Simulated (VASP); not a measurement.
# Si2P (Cmmm) in VASP: a series of runs

Si2P is run at these levels: PBE; tasks: relaxation of cell and atoms.

Program: VASP 6.6.1. These are calculated values, not measurements. Logs are shortened: lines on timing, memory, paths and dates and some standing lists are left out, and cuts for length are marked.

### 1 The cell of the first run

It takes space group Cmmm (No. 65, orthorhombic). Conventional cell: a = 6.039 Å, b = 6.424 Å, c = 3.142 Å, α = 90.00°, β = 90.00°, γ = 90.00°. Within 3.6 Å of Si (site symmetry 2/m) lie 4 P at 2.71 Å and 6 Si at 3.02 to 3.21 Å. P (site symmetry mmm) has 8 Si at 2.71 Å and 2 P at 3.14 Å within 3.6 Å.

The cell was generated, and may not be a known phase.

### 2 Relaxation of cell and atoms, PBE

The input, INCAR:

```
SYSTEM = Si2P
PREC = Accurate
ENCUT = 500
EDIFF = 1E-7
ISMEAR = 0
SIGMA = 0.2
LREAL = .FALSE.
LASPH = .TRUE.
NELM = 120
ALGO = Normal
ISIF = 3
LWAVE = .FALSE.
LCHARG = .FALSE.
GGA = PE
IBRION = 2
NSW = 36
EDIFFG = -0.08
GGA_COMPAT = .FALSE.
NELMIN = 4
```

The input, KPOINTS:

```
regular mesh
0
G
  5 5 6
  0 0 0
```

The input, POSCAR:

```
Si2P
1.0
    3.0195237000     -3.2118425400      0.0000000000
    3.0195237000      3.2118425400      0.0000000000
    0.0000000000      0.0000000000      3.1423865500
Si P
2 1
Direct
    0.0000000000      0.5000000000      0.5000000000
    0.5000000000      0.0000000000      0.5000000000
    0.5000000000      0.5000000000      0.0000000000
```

Potentials or basis: VASP PAW PBE potentials, release 64 (Si, P).

On the command line:

```
> cat potpaw_PBE.64/Si/POTCAR potpaw_PBE.64/P/POTCAR > POTCAR
> mpirun -np 1 vasp_std > vasp.out
```

OUTCAR:

```text
SYSTEM = Si2P
   PREC = Accurate
   ENCUT = 500
   EDIFF = 1E-7
   ISMEAR = 0
   LREAL = .FALSE.
   LASPH = .TRUE.
   NELM = 120
   ISIF = 3
   GGA = PE
   IBRION = 2
   NSW = 36
   EDIFFG = -0.08
   NELMIN = 4

 ion  position               nearest neighbor table
   1  0.000  0.500  0.500-   3 2.71   3 2.71   3 2.71   3 2.71   2 3.02   2 3.02
   2  0.500  0.000  0.500-   3 2.71   3 2.71   3 2.71   3 2.71   1 3.02   1 3.02
   3  0.500  0.500  0.000-   1 2.71   2 2.71   1 2.71   2 2.71   2 2.71   2 2.71   1 2.71   1 2.71

  LATTYP: Found a base centered orthorhombic cell.
 ALAT       =     6.0390474000
 B/A-ratio  =     1.0636917803
 C/A-ratio  =     0.5203447401

  Lattice vectors:

 A1 = (   3.0195237000,  -3.2118425400,   0.0000000000)
 A2 = (   3.0195237000,   3.2118425400,   0.0000000000)
 A3 = (   0.0000000000,   0.0000000000,   3.1423865500)

Analysis of symmetry for initial positions (statically):
=====================================================================
 Subroutine PRICEL returns:
 Original cell was already a primitive cell.

 Routine SETGRP: Setting up the symmetry group for a
 base centered orthorhombic supercell.

 Subroutine GETGRP returns: Found  8 space group operations
 (whereof  8 operations were pure point group operations)
 out of a pool of  8 trial point group operations.

The static configuration has the point symmetry D_2h.

Analysis of symmetry for dynamics (positions and initial velocities):
=====================================================================
 Subroutine PRICEL returns:
 Original cell was already a primitive cell.

 Routine SETGRP: Setting up the symmetry group for a
 base centered orthorhombic supercell.

 Subroutine GETGRP returns: Found  8 space group operations
 (whereof  8 operations were pure point group operations)
 out of a pool of  8 trial point group operations.

The dynamic configuration has the point symmetry D_2h.

 Subroutine INISYM returns: Found  8 space group operations
 (whereof  8 operations are pure point group operations),
 and found     1 'primitive' translations

----------------------------------------------------------------------------------------

                                     Primitive cell

  volume of cell :      60.9512

  direct lattice vectors                    reciprocal lattice vectors
     3.019523700 -3.211842540  0.000000000     0.165589030 -0.155673883  0.000000000
     3.019523700  3.211842540  0.000000000     0.165589030  0.155673883  0.000000000
     0.000000000  0.000000000  3.142386550     0.000000000  0.000000000  0.318229468

  length of vectors
     4.408339356  4.408339356  3.142386550     0.227275350  0.227275350  0.318229468

  position of ions in fractional coordinates (direct lattice)
[... 87 lines left out ...]
   ISIF   =      3    stress and relaxation
   ISYM   =      2    0-nonsym 1-usesym 2-fastsym
   POTIM  = 0.5000    time-step for ionic-motion
   TEBEG  =    0.0;   TEEND  =   0.0 temperature during run
   PSTRESS=    0.0 pullay stress
   NELECT =      13.0000    total number of electrons
   NUPDOWN=      -1.0000    fix difference up-down
   EMIN   =  10.00;   EMAX   =-10.00  energy-range for DOS
   EFERMI =   0.00;   METHOD = LEGACY
   ISMEAR =     0;   SIGMA  =   0.20  broadening in eV -4-tet -1-fermi 0-gaus
   EFERMI_NEDOS =   21; number of points for ismear=-14 and -15
   IALGO  =     38    algorithm
   IMIX   =      4    mixing-type and parameters
     AMIX     =   0.40;   BMIX     =  1.00
     AMIX_MAG =   1.60;   BMIX_MAG =  1.00
  volume/ion in A,a.u.               =      20.32       137.11
  Fermi-wavevector in a.u.,A,eV,Ry     =   0.978127  1.848392 13.017131  0.956732
  Thomas-Fermi vector in A             =   2.108878
   LORBIT       =      0    0 simple, 1 ext, 2 COOP (PROOUT), +10 PAW based schemes
   GGA     = PE    functional components
   LHFCALC =     F    Hartree Fock is set to
   AEXX    =    0.0000 exact exchange contribution
   IVDW    =     0    specifies the selected vdW correction
   LEPSILON=     F    determine dielectric tensor
   LRPA    =     F    only Hartree local field effects (RPA)
 conjugate gradient relaxation of ions
 non-spin polarized calculation
 Gauss-broadening in eV      SIGMA  =   0.20
  energy-cutoff  :      500.00
  volume of cell :       60.95
 maximum number of plane-waves:      1570
   NGX = 17   NGY = 17   NGZ = 11

--------------------------------------- Ionic step        1  -------------------------------------------

 number of electron      13.0000000 magnetization

 Free energy of the ion-electron system (eV)
  ---------------------------------------------------
  ext. energy  EPLUGINS =         0.00000000
  ---------------------------------------------------
  free energy    TOTEN  =       -14.00792468 eV

  energy without entropy =      -13.97444832  energy(sigma->0) =      -13.99118650

 E-fermi :   5.9940     XC(G=0):  -9.7008

 val. band max:        5.9804648271   @ k =   0.4000  -0.0000   0.0000
 cond. band min:       6.0761850227   @ k =   0.4000   0.4000   0.1667
 fundamental gap:      0.0957201956
 Fermi energy:         5.9940037729

 k-point     1 :       0.0000    0.0000    0.0000
  band No.  band energies     occupation
      1      -7.4115      2.00000
      2       0.0850      2.00000
      3       0.6454      2.00000
      4       0.9345      2.00000
      5       0.9552      2.00000
      6       5.5228      1.99914
      7       7.2162      0.00000
      8       8.6832      0.00000
      9       9.5407      0.00000
     10      10.3139      0.00000
[... 403 lines left out ...]
  FREE ENERGIE OF THE ION-ELECTRON SYSTEM (eV)
  ---------------------------------------------------
  free  energy   TOTEN  =       -14.5250008571 eV

  energy  without entropy=      -14.5053400664  energy(sigma->0) =      -14.51517046

[... ionic steps 4 to 9 ...]

--------------------------------------- Ionic step       10  -------------------------------------------

 number of electron      13.0000001 magnetization

------------------------ aborting loop because EDIFF is reached ----------------------------------------
[... 69 lines left out ...]
--------------------------------------- Ionic step       12  -------------------------------------------

 number of electron      13.0000001 magnetization

 Free energy of the ion-electron system (eV)
  ---------------------------------------------------
  ext. energy  EPLUGINS =         0.00000000
  ---------------------------------------------------
  free energy    TOTEN  =       -15.00348310 eV

  energy without entropy =      -14.97812687  energy(sigma->0) =      -14.99080499

 E-fermi :   8.3434     XC(G=0): -10.4941

 val. band max:        8.2817747741   @ k =   0.2000  -0.0000   0.1667
 cond. band min:       8.4224334720   @ k =   0.4000  -0.0000   0.0000
 fundamental gap:      0.1406586979
 Fermi energy:         8.3434075966

 k-point     1 :       0.0000    0.0000    0.0000
  band No.  band energies     occupation
      1      -6.3927      2.00000
      2       2.9540      2.00000
      3       3.5078      2.00000
      4       3.7265      2.00000
      5       3.8019      2.00000
      6       5.3061      2.00000
      7       8.7706      0.00252
      8      11.5405      0.00000
      9      11.7423      0.00000
     10      14.7265      0.00000
[... 329 lines left out ...]
  FREE ENERGIE OF THE ION-ELECTRON SYSTEM (eV)
  ---------------------------------------------------
  free  energy   TOTEN  =       -15.0034831025 eV

  energy  without entropy=      -14.9781268702  energy(sigma->0) =      -14.99080499

 reached required accuracy - stopping structural energy minimisation
```

OSZICAR:

```text
N       E                     dE             d eps       ncg     rms          rms(c)
DAV:   1     0.291521668891E+02    0.29152E+02   -0.49698E+03   720   0.992E+02
DAV:   2    -0.120275028023E+02   -0.41180E+02   -0.39324E+02  1024   0.135E+02
DAV:   3    -0.140659184358E+02   -0.20384E+01   -0.19508E+01   972   0.300E+01
DAV:   4    -0.140983515308E+02   -0.32433E-01   -0.32097E-01   998   0.388E+00
[... 115 lines left out ...]
DAV:   4    -0.150035013194E+02    0.59238E-04   -0.41198E-04   786   0.138E-01    0.269E-02
DAV:   5    -0.150034836674E+02    0.17652E-04   -0.75928E-05   790   0.606E-02    0.101E-02
DAV:   6    -0.150034835896E+02    0.77714E-07   -0.54505E-06   788   0.183E-02    0.737E-03
DAV:   7    -0.150034831623E+02    0.42738E-06   -0.29440E-07   848   0.460E-03    0.144E-03
DAV:   8    -0.150034831025E+02    0.59772E-07   -0.29812E-07   686   0.317E-03
  12 F= -.15003483E+02 E0= -.14990805E+02  d E =-.540414E-02
```

CONTCAR:

```text
Si2P
   1.00000000000000
     2.6127665473679227   -2.5836422506821166    0.0000000000000000
     2.6127665473679227    2.5836422506821166    0.0000000000000000
     0.0000000000000000    0.0000000000000000    3.6686858149810333
  Si              P
     2     1
Direct
     1.0000000000000000    0.5000000000000000    0.5000000000000000
     0.5000000000000000    0.0000000000000000    0.5000000000000000
     0.5000000000000000    0.5000000000000000    0.0000000000000000

  0.00000000E+00  0.00000000E+00  0.00000000E+00
  0.00000000E+00  0.00000000E+00  0.00000000E+00
  0.00000000E+00  0.00000000E+00  0.00000000E+00
```

Wall time 84 s (1 thread of Intel Xeon (Emerald Rapids), shared host); peak memory 0.17 GiB.

Results:

```yaml
Free_energy: -15.0035 eV
Relaxed_volume: 16.51 Å³/atom
Relaxed_cell: a = 3.674 Å, b = 3.674 Å, c = 3.669 Å, α = 90.00°, β = 90.00°, γ = 89.36°
Space_group_after_relaxing_to_0.1_Å: P4/mmm (No. 123)
Energy_gained_by_relaxing: 331.9 meV/atom
Ionic_steps: 12
Pressure_after_relaxing: 0.2 GPa
Band_gap_on_the_k_mesh: zero (an odd number of electrons rules out a gap without spin polarisation)
```

Stress tensor (GPa, compression positive):
```
 0.25  0.00  0.00
 0.00  0.48  0.00
 0.00  0.00 -0.23
```

The path:
```csv
step,energy change (eV),largest force (eV/Å),pressure (GPa),volume (Å³)
1,0.0000,0.0000,-10.96,60.95
2,-0.5162,0.0000,0.08,49.48
3,-0.5171,0.0000,0.71,49.11
4,-0.5715,0.0000,1.21,49.02
5,-0.8209,0.0000,1.91,48.49
6,-0.8988,0.0000,6.74,46.35
7,-0.9416,0.0000,5.42,46.80
8,-0.9295,0.0000,2.82,47.77
9,-0.9650,0.0000,4.23,47.19
10,-0.9880,0.0000,0.14,49.81
11,-0.9902,0.0000,1.05,49.12
12,-0.9956,0.0000,0.16,49.53
```

Final structure:
```
Si P
1.0
     2.61277   -2.58364    0.00000
     2.61277    2.58364    0.00000
     0.00000    0.00000    3.66869
Si P
2 1
Direct
  0.00000 0.50000 0.50000
  0.50000 0.00000 0.50000
  0.50000 0.50000 0.00000
```

Levels at points of the mesh, in eV from the Fermi level:
| k point | band 3 | band 4 | band 5 | band 6 | band 7 | band 8 | band 9 | band 10 |
| --- | --- | --- | --- | --- | --- | --- | --- | --- |
| (0.00, 0.00, 0.00) | -4.84 | -4.62 | -4.54 | -3.04 | 0.43 | 3.20 | 3.40 | 6.38 |
| (0.00, 0.00, 0.50) | -2.55 | -2.41 | -1.80 | -1.79 | -1.21 | -0.56 | 0.35 | 1.54 |

Caveat: the volume moved by over 15 % at a fixed basis, so the end points are rough; an odd number of electrons without spin polarisation forces a metal; a magnetic or distorted state may lie lower.

### 3 Relaxation of cell and atoms, PBE

This run uses another cell than the first one, of 15.00 Å³/atom.

INCAR is that of step 2.

The input, KPOINTS:

```
Automatic mesh
0
G
  6 6 6
  0 0 0
```

The input, POSCAR:

```
Si2P
1.0
    2.1445985500     -2.9251641000      0.0000000000
    2.1445985500      2.9251641000      0.0000000000
    0.0000000000      0.0000000000      3.5859003700
Si P
2 1
Direct
    0.1030810500      0.8969189500      0.5000000000
    0.8969189500      0.1030810500      0.5000000000
    0.5000000000      0.5000000000      0.0000000000
```

Potentials or basis: VASP PAW PBE potentials, release 64 (Si, P).

On the command line:

```
> cat potpaw_PBE.64/Si/POTCAR potpaw_PBE.64/P/POTCAR > POTCAR
> mpirun -np 1 vasp_std > vasp.out
```

OUTCAR:

```text
SYSTEM = Si2P
   PREC = Accurate
   ENCUT = 500
   EDIFF = 1E-7
   ISMEAR = 0
   LREAL = .FALSE.
   LASPH = .TRUE.
   NELM = 120
   ISIF = 3
   GGA = PE
   IBRION = 2
   NSW = 36
   EDIFFG = -0.08
   NELMIN = 4

 ion  position               nearest neighbor table
   1  0.103  0.897  0.500-   2 1.21   2 2.75   2 2.75   3 2.86   3 2.86   3 2.86   3 2.86   3 2.93
                             3 2.93
   2  0.897  0.103  0.500-   1 1.21   1 2.75   1 2.75   3 2.86   3 2.86   3 2.86   3 2.86   3 2.93
                             3 2.93
   3  0.500  0.500  0.000-   1 2.86   1 2.86   2 2.86   2 2.86   1 2.86   1 2.86   2 2.86   2 2.86
                             1 2.93   2 2.93   1 2.93   2 2.93

 -----------------------------------------------------------------------------
|                                                                             |
|           W    W    AA    RRRRR   N    N  II  N    N   GGGG   !!!           |
|           W    W   A  A   R    R  NN   N  II  NN   N  G    G  !!!           |
|           W    W  A    A  R    R  N N  N  II  N N  N  G       !!!           |
|           W WW W  AAAAAA  RRRRR   N  N N  II  N  N N  G  GGG   !            |
|           WW  WW  A    A  R   R   N   NN  II  N   NN  G    G                |
|           W    W  A    A  R    R  N    N  II  N    N   GGGG   !!!           |
|                                                                             |
|     The distance between some ions is very small. Please check the          |
|     nearest-neighbor list in the OUTCAR file.                               |
|     I HOPE YOU KNOW WHAT YOU ARE DOING!                                     |
|                                                                             |
 -----------------------------------------------------------------------------

  LATTYP: Found a base centered orthorhombic cell.
 ALAT       =     4.2891971000
 B/A-ratio  =     1.3639681422
 C/A-ratio  =     0.8360306804

  Lattice vectors:

 A1 = (   2.1445985500,  -2.9251641000,   0.0000000000)
 A2 = (   2.1445985500,   2.9251641000,   0.0000000000)
 A3 = (   0.0000000000,   0.0000000000,   3.5859003700)

Analysis of symmetry for initial positions (statically):
=====================================================================
 Subroutine PRICEL returns:
 Original cell was already a primitive cell.

 Routine SETGRP: Setting up the symmetry group for a
 base centered orthorhombic supercell.
[... 151 lines left out ...]
   LRPA    =     F    only Hartree local field effects (RPA)
 conjugate gradient relaxation of ions
 non-spin polarized calculation
 Gauss-broadening in eV      SIGMA  =   0.20
  energy-cutoff  :      500.00
  volume of cell :       44.99
 maximum number of plane-waves:      1166
 NGX is ok and might be reduce to    28

--------------------------------------- Ionic step        1  -------------------------------------------

 number of electron      13.0000000 magnetization

 Free energy of the ion-electron system (eV)
  ---------------------------------------------------
  ext. energy  EPLUGINS =         0.00000000
  ---------------------------------------------------
  free energy    TOTEN  =        17.42771273 eV

  energy without entropy =       17.45796505  energy(sigma->0) =       17.44283889

------------------------ aborting loop because EDIFF is reached ----------------------------------------

  FORCE on cell =-STRESS in cart. coord.  units (eV):
  Direction    XX          YY          ZZ          XY          YZ          ZX
  --------------------------------------------------------------------------------------
  -------------------------------------------------------------------------------------
  Total        0.2355125    128.4022010     -1.7354031      0.0000000      0.0000000      0.0000000
  in kB        8.3868722   4572.5513706    -61.7997192      0.0000000      0.0000000      0.0000000
  external PRESSURE =    1506.3795078 kB  Pullay stress =       0.0000000 kB
[... 725 lines left out ...]
 k-point    24 :       0.5000    0.3333    0.1667
  band No.  band energies     occupation
      1      -6.0253      2.00000
      2      -2.8016      2.00000
      3       0.9289      2.00000
      4       1.4439      2.00000
      5       4.2932      2.00000
      6       6.6935      2.00000
      7       7.5714      1.65121
      8       8.5980      0.00000
      9       9.2301      0.00000
     10      11.8884      0.00000

 [... further k-points ...]

[... ionic steps 4 to 22 ...]

--------------------------------------- Ionic step       23  -------------------------------------------

 number of electron      12.9999999 magnetization

------------------------ aborting loop because EDIFF is reached ----------------------------------------
[... 69 lines left out ...]
--------------------------------------- Ionic step       25  -------------------------------------------

 number of electron      13.0000000 magnetization

 Free energy of the ion-electron system (eV)
  ---------------------------------------------------
  ext. energy  EPLUGINS =         0.00000000
  ---------------------------------------------------
  free energy    TOTEN  =       -14.77154702 eV

  energy without entropy =      -14.75196963  energy(sigma->0) =      -14.76175832

 E-fermi :   5.9714     XC(G=0):  -9.4822

 val. band max:        5.8490005423   @ k =  -0.1667   0.1667   0.3333
 cond. band min:       5.9780408105   @ k =   0.5000  -0.0000   0.5000
 fundamental gap:      0.1290402682
 Fermi energy:         5.9714086836
[... 342 lines left out ...]
  FREE ENERGIE OF THE ION-ELECTRON SYSTEM (eV)
  ---------------------------------------------------
  free  energy   TOTEN  =       -14.7715470219 eV

  energy  without entropy=      -14.7519696274  energy(sigma->0) =      -14.76175832

 reached required accuracy - stopping structural energy minimisation
```

It took 14 min on 1 thread of Intel Xeon 8481C, shared host; peak memory 0.17 GiB.

What came out:

- Free energy: -14.7715 eV
- Relaxed volume: 20.30 Å³/atom
- Relaxed cell: a = 4.390 Å, b = 4.390 Å, c = 3.433 Å, α = 90.00°, β = 90.00°, γ = 112.98°
- Space group after relaxing (to 0.1 Å): Cmmm (No. 65)
- Pressure after relaxing: 0.1 GPa
- Largest force after relaxing: 0.052 eV/Å
- Band gap on the k mesh: zero (an odd number of electrons rules out a gap without spin polarisation)

Forces in eV/Å, atoms in the order of the input:
```
Si   0.000 -0.052  0.000
Si   0.000  0.052  0.000
P    0.000  0.000  0.000
```

Stress tensor (GPa, compression positive):
```
-0.37  0.00  0.00
 0.00  0.52  0.00
 0.00  0.00  0.26
```

Final structure:
```yaml
crystal:
  lattice:
    - [2.42371, -3.66042, 0.00000]
    - [2.42371, 3.66042, 0.00000]
    - [0.00000, 0.00000, 3.43274]
  atoms:
    - { symbol: Si, position: [0.71624, 0.28376, 0.50000] }
    - { symbol: Si, position: [0.28376, 0.71624, 0.50000] }
    - { symbol: P, position: [0.50000, 0.50000, 0.00000] }
```

Levels at points of the mesh, in eV from the Fermi level:
```
           k point  band 2  band 3  band 4  band 5  band 6  band 7  band 8  band 9  band 10
(0.00, 0.00, 0.00)   -6.59   -6.02   -3.94   -3.25   -2.50   -0.65    0.71    3.24     3.33
(0.50, 0.00, 0.00)   -9.51   -5.75   -4.22   -2.80    0.46    0.96    1.35    2.39     2.88
(0.50, 0.50, 0.00)  -10.60   -5.63   -3.44   -2.42   -0.65    0.36    1.06    1.46     5.08
(0.00, 0.00, 0.50)  -10.71   -4.15   -3.30   -3.20   -2.90   -0.85   -0.36    0.84     2.25
(0.50, 0.00, 0.50)   -9.60   -7.50   -5.60   -3.63   -1.79   -0.69    0.01    3.94     4.38
(0.50, 0.50, 0.50)   -8.68   -8.46   -6.40   -3.76   -1.99   -1.66    1.12    3.38     4.85
```

Caveat: the volume moved by over 15 % at a fixed basis, so the end points are rough; an odd number of electrons without spin polarisation forces a metal; a magnetic or distorted state may lie lower; the relaxation stopped at a loose force limit of 0.08 eV/Å, so its end isn't a converged minimum.

The gap in the log of VASP goes by the Fermi energy; the results here count the filled bands.